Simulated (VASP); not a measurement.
Wanted: the native input for a VASP 6.6.1 run.

| Property | Result |
| --- | --- |
| Task | single point |
| Functional | PBE |
| Potentials or basis | VASP PAW PBE potentials, release 64 (Mo_sv, Se) |
| Cutoff | 500 eV |
| k mesh | 4 × 4 × 4 |
| Occupations | gaussian, width 0.15 eV |
| Spin | collinear spin |
| Starting moments | [1.0, 0.0, 0.0, 0.0] μB |
| Dipole correction | no |
| Further INCAR settings | ALGO = Normal; EDIFF = 1e-06; NBANDS = 28 |

The structure of MoSe3 lies in POSCAR:

```
MoSe3
1.0
   -2.7215647403      2.7215647403      2.7215647403
    2.7215647403     -2.7215647403      2.7215647403
    2.7215647403      2.7215647403     -2.7215647403
Mo Se
1 3
Direct
    0.0000000000      0.0000000000      0.0000000000
    0.0000000000      0.5000000000      0.5000000000
    0.5000000000      0.0000000000      0.5000000000
    0.5000000000      0.5000000000      0.0000000000
```

The cell was generated, and may not be a known phase.

These files were run (other wordings do the same):

INCAR

```
ALGO = Normal
EDIFF = 1E-6
ENCUT = 500
GGA = PE
GGA_COMPAT = F
ISIF = 2
ISMEAR = 0
ISPIN = 2
LASPH = T
LCHARG = F
LMAXMIX = 4
LORBIT = 11
LREAL = F
LWAVE = F
MAGMOM = 1 0 0 0
NBANDS = 28
NELM = 200
PREC = Accurate
SIGMA = 0.15
```

KPOINTS

```
k-points
0
Gamma
  4 4 4
```

Potentials or basis: VASP PAW PBE potentials, release 64 (Mo_sv, Se).

The run is started by

```sh
$ cat potpaw_PBE.64/Mo_sv/POTCAR potpaw_PBE.64/Se/POTCAR > POTCAR
$ mpirun -np 1 vasp_std > vasp.out
```

Results of the run:

```
Pressure                                              : -3.3 GPa
Net moment                                            : -0.15 μB per cell
Site moments                                          : Mo -0.12; Se -0.00 μB
Valence electrons inside the program's atomic spheres : Mo 12.21; Se 3.75
```

Caveat: the k points lie up to 0.41 Å⁻¹ apart.

It took 5.7 min on 1 thread of Intel Xeon 8481C, on a shared host, peak memory 0.25 GiB.
